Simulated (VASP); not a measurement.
CsCl, 16 atoms in the cell. The typed cell holds 16 atoms: a = 8.274 Å, b = 8.274 Å, c = 8.274 Å, α = 90.00°, β = 90.00°, γ = 90.00°. 

| Quantity | Value |
| --- | --- |
| Program | VASP 6.6.1 |
| Task | single point |
| Functional | r2SCAN |
| Potentials or basis | VASP PAW PBE potentials, release 64 (Cs_sv, Cl) |
| Cutoff | 440 eV |
| k mesh | 2 × 2 × 2 |
| Occupations | fermi-dirac, width 0.19 eV |
| Spin | no spin polarisation |
| Dipole correction | no |
| Further INCAR settings | ALGO = Normal; EDIFF = 1e-06; NBANDS = 78 |

Potentials or basis: VASP PAW PBE potentials, release 64 (Cs_sv, Cl).

Run with:

```bash
$ cat potpaw_PBE.64/Cs_sv/POTCAR potpaw_PBE.64/Cl/POTCAR > POTCAR
$ cp INCAR.step1 INCAR
$ mpirun -np 1 vasp_std > vasp.out
$ cp INCAR.step2 INCAR
$ mpirun -np 1 vasp_std > vasp.out
```

Hardware: 1 thread of Oxide Virtual Turin-like Processor, with other jobs on the host.

Task: Estimate the wall time of this run.

Result: Run time: 23 min on 1 thread of Oxide Virtual Turin-like Processor, on a shared host, peak memory 0.59 GiB. Counts: k points 8.
